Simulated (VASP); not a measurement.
# SiO2 (P4_12_12) in VASP: electric field gradients with PBE

Aim: the electric field gradients of SiO2 with PBE.

All numbers are computed with VASP 6.6.1; they aren't measurements. Logs are shortened: lines on timing, memory, paths and dates and some standing lists are left out, and cuts for length are marked.

**1. The cell of the first run**

Symmetry: P4_12_12, No. 92, tetragonal system. The conventional cell has a = 4.632 Å, b = 4.632 Å, c = 6.209 Å, α = 90.00°, β = 90.00°, γ = 90.00°. Si (site symmetry 2) has 4 O at 1.62 to 1.64 Å within 2.2 Å. O (site symmetry 1) has 2 Si at 1.62 to 1.64 Å within 2.2 Å.

**2. Electric field gradients, PBE**

INCAR reads:

```
ALGO = Normal
EDIFF = 1E-8
ENCUT = 520
GGA = PE
GGA_COMPAT = False
ISIF = 2
ISMEAR = -1
LASPH = True
LCHARG = False
LEFG = True
LREAL = False
LWAVE = False
NBANDS = 44
NELM = 120
PREC = Accurate
SIGMA = 0.02
```

KPOINTS reads:

```
k-points
0
Gamma
  5 5 4
```

POSCAR reads:

```
SiO2
1.0
    4.6320000000      0.0000000000      0.0000000000
    0.0000000000      4.6320000000      0.0000000000
    0.0000000000      0.0000000000      6.2090000000
Si O
4 8
Direct
    0.3353000000      0.3353000000      0.0000000000
    0.1647000000      0.8353000000      0.2500000000
    0.6647000000      0.6647000000      0.5000000000
    0.8353000000      0.1647000000      0.7500000000
    0.2276000000      0.1768000000      0.2228000000
    0.3232000000      0.7276000000      0.4728000000
    0.7724000000      0.8232000000      0.7228000000
    0.6768000000      0.2724000000      0.9728000000
    0.7276000000      0.3232000000      0.5272000000
    0.8232000000      0.7724000000      0.2772000000
    0.2724000000      0.6768000000      0.0272000000
    0.1768000000      0.2276000000      0.7772000000
```

Potentials or basis: VASP PAW PBE potentials, release 64 (Si, O).

Run with:

```sh
$ cat potpaw_PBE.64/Si/POTCAR potpaw_PBE.64/O/POTCAR > POTCAR
$ mpirun -np 1 vasp_std > vasp.out
```

OUTCAR:

```text
EDIFF = 1E-8
   ENCUT = 520
   GGA = PE
   ISIF = 2
   ISMEAR = -1
   LASPH = True
   LREAL = False
   NELM = 120
   PREC = Accurate

 ion  position               nearest neighbor table
   1  0.335  0.335  0.000-   8 1.62  11 1.62   5 1.64  12 1.64   2 2.90   4 2.90   2 2.90   4 2.90

   2  0.165  0.835  0.250-   5 1.62  10 1.62   6 1.64  11 1.64   1 2.90   3 2.90   1 2.90   3 2.90

   3  0.665  0.665  0.500-   6 1.62   9 1.62   7 1.64  10 1.64   2 2.90   4 2.90   4 2.90   2 2.90

   4  0.835  0.165  0.750-   7 1.62  12 1.62   9 1.64   8 1.64   1 2.90   3 2.90   3 2.90   1 2.90

   5  0.228  0.177  0.223-   2 1.62   1 1.64
   6  0.323  0.728  0.473-   3 1.62   2 1.64
   7  0.772  0.823  0.723-   4 1.62   3 1.64
   8  0.677  0.272  0.973-   1 1.62   4 1.64
   9  0.728  0.323  0.527-   3 1.62   4 1.64
  10  0.823  0.772  0.277-   2 1.62   3 1.64
  11  0.272  0.677  0.027-   1 1.62   2 1.64
  12  0.177  0.228  0.777-   4 1.62   1 1.64

  LATTYP: Found a simple tetragonal cell.
 ALAT       =     4.6320000000
 C/A-ratio  =     1.3404576857

  Lattice vectors:

 A1 = (   4.6320000000,   0.0000000000,   0.0000000000)
 A2 = (   0.0000000000,   4.6320000000,   0.0000000000)
 A3 = (   0.0000000000,   0.0000000000,   6.2090000000)

Analysis of symmetry for initial positions (statically):
=====================================================================
 Subroutine PRICEL returns:
 Original cell was already a primitive cell.

 Routine SETGRP: Setting up the symmetry group for a
 simple tetragonal supercell.

 Subroutine GETGRP returns: Found  8 space group operations
 (whereof  2 operations were pure point group operations)
 out of a pool of 16 trial point group operations.

The static configuration has the point symmetry C_2 .
 The point group associated with its full space group is D_4 .

Analysis of symmetry for dynamics (positions and initial velocities):
=====================================================================
 Subroutine PRICEL returns:
 Original cell was already a primitive cell.

 Routine SETGRP: Setting up the symmetry group for a
 simple tetragonal supercell.

 Subroutine GETGRP returns: Found  8 space group operations
 (whereof  2 operations were pure point group operations)
 out of a pool of 16 trial point group operations.

The dynamic configuration has the point symmetry C_2 .
 The point group associated with its full space group is D_4 .

 Subroutine INISYM returns: Found  8 space group operations
 (whereof  2 operations are pure point group operations),
 and found     1 'primitive' translations

----------------------------------------------------------------------------------------

                                     Primitive cell

  volume of cell :     133.2167

  direct lattice vectors                    reciprocal lattice vectors
     4.632000000  0.000000000  0.000000000     0.215889465  0.000000000  0.000000000
     0.000000000  4.632000000  0.000000000     0.000000000  0.215889465  0.000000000
     0.000000000  0.000000000  6.209000000     0.000000000  0.000000000  0.161056531

  length of vectors
     4.632000000  4.632000000  6.209000000     0.215889465  0.215889465  0.161056531

  position of ions in fractional coordinates (direct lattice)
     0.335300000  0.335300000  0.000000000
     0.164700000  0.835300000  0.250000000
     0.664700000  0.664700000  0.500000000
     0.835300000  0.164700000  0.750000000
     0.227600000  0.176800000  0.222800000
     0.323200000  0.727600000  0.472800000
     0.772400000  0.823200000  0.722800000
     0.676800000  0.272400000  0.972800000
     0.727600000  0.323200000  0.527200000
     0.823200000  0.772400000  0.277200000
     0.272400000  0.676800000  0.027200000
     0.176800000  0.227600000  0.777200000

  ion indices of the primitive-cell ions
   primitive index   ion index
                 1           1
                 2           2
[... 97 lines left out ...]
  Fermi-wavevector in a.u.,A,eV,Ry     =   1.282179  2.422966 22.367737  1.643982
  Thomas-Fermi vector in A             =   2.414505
   LORBIT       =      0    0 simple, 1 ext, 2 COOP (PROOUT), +10 PAW based schemes
   GGA     = PE    functional components
   LHFCALC =     F    Hartree Fock is set to
   AEXX    =    0.0000 exact exchange contribution
   IVDW    =     0    specifies the selected vdW correction
   LEPSILON=     F    determine dielectric tensor
   LRPA    =     F    only Hartree local field effects (RPA)
 non-spin polarized calculation
  energy-cutoff  :      520.00
  volume of cell :      133.22
 maximum number of plane-waves:      3631
 NGX is ok and might be reduce to    36

 number of electron      63.9999955 magnetization

 Free energy of the ion-electron system (eV)
  ---------------------------------------------------
  ext. energy  EPLUGINS =         0.00000000
  ---------------------------------------------------
  free energy    TOTEN  =       -93.61688347 eV

  energy without entropy =      -93.61688347  energy(sigma->0) =      -93.61688347

 E-fermi :   2.9314     XC(G=0): -10.0129

 val. band max:        2.4728285272   @ k =   0.0000   0.0000   0.0000
 cond. band min:       8.1685863988   @ k =   0.0000   0.0000   0.0000
 fundamental gap:      5.6957578716
 Fermi energy:         2.9313650512

 k-point     1 :       0.0000    0.0000    0.0000
  band No.  band energies     occupation
      1     -17.3931      2.00000
      2     -16.2472      2.00000
      3     -16.2472      2.00000
      4     -15.0822      2.00000
      5     -15.0598      2.00000
      6     -15.0598      2.00000
[... 835 lines left out ...]
     43      13.3328      0.00000
     44      13.3328      0.00000

------------------------ aborting loop because EDIFF is reached ----------------------------------------

  FORCE on cell =-STRESS in cart. coord.  units (eV):
  Direction    XX          YY          ZZ          XY          YZ          ZX
  --------------------------------------------------------------------------------------
  -------------------------------------------------------------------------------------
  Total        8.6021829      8.6021829      2.4520113     -0.0000000      0.0000000      0.0000000
  in kB      103.4571462    103.4571462     29.4899674     -0.0000000      0.0000000      0.0000000
  external PRESSURE =      78.8014199 kB  Pullay stress =       0.0000000 kB

 VOLUME and BASIS-vectors are now :
 -----------------------------------------------------------------------------
  energy-cutoff  :      520.00
  volume of cell :      133.22
      direct lattice vectors                 reciprocal lattice vectors
     4.632000000  0.000000000  0.000000000     0.215889465  0.000000000  0.000000000
     0.000000000  4.632000000  0.000000000     0.000000000  0.215889465  0.000000000
     0.000000000  0.000000000  6.209000000     0.000000000  0.000000000  0.161056531

 POSITION                                       TOTAL-FORCE (eV/Angst)
 -----------------------------------------------------------------------------------
      1.55311      1.55311      0.00000        -0.227724     -0.227724      0.000000
      0.76289      3.86911      1.55225         0.227724     -0.227724      0.000000
      3.07889      3.07889      3.10450         0.227724      0.227724      0.000000
      3.86911      0.76289      4.65675        -0.227724      0.227724      0.000000
      1.05424      0.81894      1.38337         0.020792      0.332565     -0.744769
      1.49706      3.37024      2.93562        -0.332565      0.020792     -0.744769
      3.57776      3.81306      4.48787        -0.020792     -0.332565     -0.744769
      3.13494      1.26176      6.04012         0.332565     -0.020792     -0.744769
      3.37024      1.49706      3.27338         0.020792     -0.332565      0.744769
      3.81306      3.57776      1.72113        -0.332565     -0.020792      0.744769
      1.26176      3.13494      0.16888        -0.020792      0.332565      0.744769
      0.81894      1.05424      4.82563         0.332565      0.020792      0.744769
 -----------------------------------------------------------------------------------
    total drift:                               -0.000000      0.000000     -0.000000

  FREE ENERGIE OF THE ION-ELECTRON SYSTEM (eV)
  ---------------------------------------------------
  free  energy   TOTEN  =       -93.6168834701 eV

  energy  without entropy=      -93.6168834701  energy(sigma->0) =      -93.61688347

 Electric field gradients (V/A^2)
---------------------------------------------------------------------
 ion       V_xx      V_yy      V_zz      V_xy      V_xz      V_yz
---------------------------------------------------------------------
   1      -2.855    -2.855     5.709     8.857     2.646    -2.646
   2      -2.855    -2.855     5.709    -8.857     2.646     2.646
   3      -2.855    -2.855     5.709     8.857    -2.646     2.646
   4      -2.855    -2.855     5.709    -8.857    -2.646    -2.646
   5     -52.327    39.696    12.631    29.196   -21.407   -37.946
   6      39.696   -52.327    12.631   -29.196    37.946   -21.407
   7     -52.327    39.696    12.631    29.196    21.407    37.946
   8      39.696   -52.327    12.631   -29.196   -37.946    21.407
   9     -52.327    39.696    12.631   -29.196    21.407   -37.946
  10      39.696   -52.327    12.631    29.196   -37.946   -21.407
  11     -52.327    39.696    12.631   -29.196   -21.407    37.946
  12      39.696   -52.327    12.631    29.196    37.946    21.407
---------------------------------------------------------------------

 Electric field gradients after diagonalization (V/A^2)
 (convention: |V_zz| > |V_xx| > |V_yy|)
----------------------------------------------------------------------
 ion       V_xx      V_yy      V_zz     asymmetry (V_yy - V_xx)/ V_zz
----------------------------------------------------------------------
   1       6.479     6.003   -12.481       0.038
   2       6.479     6.003   -12.481       0.038
   3       6.479     6.003   -12.481       0.038
   4       6.479     6.003   -12.481       0.038
   5     -62.497   -14.115    76.612       0.632
   6     -62.497   -14.115    76.612       0.632
   7     -62.497   -14.115    76.612       0.632
   8     -62.497   -14.115    76.612       0.632
   9     -62.497   -14.115    76.612       0.632
  10     -62.497   -14.115    76.612       0.632
  11     -62.497   -14.115    76.612       0.632
  12     -62.497   -14.115    76.612       0.632
----------------------------------------------------------------------

           NMR quadrupolar parameters

 Cq : quadrupolar parameter    Cq=e*Q*V_zz/h
 eta: asymmetry parameters     (V_yy - V_xx)/ V_zz
 Q  : nuclear electric quadrupole moment in mb (millibarn)
----------------------------------------------------------------------
 ion       Cq(MHz)       eta       Q (mb)
----------------------------------------------------------------------
   1      -0.030       0.038       1.000
   2      -0.030       0.038       1.000
   3      -0.030       0.038       1.000
   4      -0.030       0.038       1.000
   5       0.185       0.632       1.000
   6       0.185       0.632       1.000
   7       0.185       0.632       1.000
   8       0.185       0.632       1.000
   9       0.185       0.632       1.000
  10       0.185       0.632       1.000
  11       0.185       0.632       1.000
  12       0.185       0.632       1.000
----------------------------------------------------------------------
```

It took 3.8 min on 1 thread of Intel Xeon 8481C, shared host; peak memory 0.27 GiB.

Results:

```yaml
Free_energy: -93.6169 eV
Pressure: 7.9 GPa
Largest_force: 0.816 eV/Å
Band_gap_on_the_k_mesh: 5.70 eV
Largest_electric_field_gradient_by_atom: Si -12.5; O +76.6 V/Å²
```

Forces in eV/Å, atoms in the order of the input:
```
Si  -0.228 -0.228  0.000
Si   0.228 -0.228  0.000
Si   0.228  0.228  0.000
Si  -0.228  0.228  0.000
O    0.021  0.333 -0.745
O   -0.333  0.021 -0.745
O   -0.021 -0.333 -0.745
O    0.333 -0.021 -0.745
O    0.021 -0.333  0.745
O   -0.333 -0.021  0.745
O   -0.021  0.333  0.745
O    0.333  0.021  0.745
```

Stress tensor (GPa, compression positive):
```
10.35  0.00  0.00
 0.00 10.35  0.00
 0.00  0.00  2.95
```

Electric field gradients, principal values (V/Å²):
```
atom    least   middle  greatest (by size)
1 Si    6.003    6.479             -12.481
2 Si    6.003    6.479             -12.481
3 Si    6.003    6.479             -12.481
4 Si    6.003    6.479             -12.481
 5 O  -14.115  -62.497              76.612
 6 O  -14.115  -62.497              76.612
 7 O  -14.115  -62.497              76.612
 8 O  -14.115  -62.497              76.612
 9 O  -14.115  -62.497              76.612
10 O  -14.115  -62.497              76.612
11 O  -14.115  -62.497              76.612
12 O  -14.115  -62.497              76.612
```

Caveat: the stress differs along the axes, from 3 to 10 GPa; without QUAD_EFG the Cq values of the log hold for a quadrupole moment of 1 mb, not for the nuclei. PBE gaps usually lie below the measured ones, often by a third to a half.
